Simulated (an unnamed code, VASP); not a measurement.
# Two plane-wave programs on Be2Pd

```
Be Pd
1.0
    -2.61644    2.61644    2.17793
     2.61644   -2.61644    2.17793
     2.61644    2.61644   -2.17793
Be Pd
4 2
Direct
  0.66700 0.16700 0.83400
  0.16700 0.33300 0.50000
  0.33300 0.83300 0.16600
  0.83300 0.66700 0.50000
  0.25000 0.25000 0.00000
  0.75000 0.75000 0.00000
```

Alike in both runs: task relaxation of cell and atoms; functional PBE; k mesh 6 × 6 × 6; occupations gaussian, width 0.1 eV; no spin polarisation.

|  | VASP | unnamed code |
| --- | --- | --- |
| version | VASP 6.6.1 | unnamed code |
| potentials or method | VASP PAW PBE potentials, release 64 (Be, Pd) | scalar-relativistic, plane waves, PAW |
| plane-wave cutoff (eV) | 600 | 420 |
| valence electrons in the cell | 28 | 44 |

```csv
,VASP,unnamed code,unnamed code less VASP
"gap on the k mesh at the Fermi level, each at its own relaxed structure (eV)",none,none,-
relaxed volume (Å³/atom),11.95,13.03,+1.082
relaxed length of the cell vector where the two differ most in proportion (Å),4.555,4.666,+0.1115
```

A gap of «none» marks a metal or a gap that the smearing closes. One of these differences is far larger than is usual between the two programs; its cause wasn't traced. VASP's potentials hold 28 valence electrons a cell and the unnamed code's 44, so a difference there can come from the potentials and not from the codes.

Noted on VASP's run: the volume moved by over 15 %.

Cost of the runs:

|  | VASP | unnamed code |
| --- | --- | --- |
| wall time | not given | 27 s |
| run on | 1 core | 1 thread |
| processor | AMD EPYC 7R43 (Zen 3) | Intel Xeon 6975P-C (Granite Rapids) |
| launch command | `mpirun -np 1 vasp_std > vasp.out` | `dft run input.yaml --threads 1 --pin off --max-ram 2560MiB --backend cpu --events-out ev --progress --plain --runs-dir out` |

Each time is that of a single run on a shared host, so it is rough. The unnamed code's time covers its whole relaxation, of 17 steps. The unnamed code was a development build. These times show the scale of the cost.
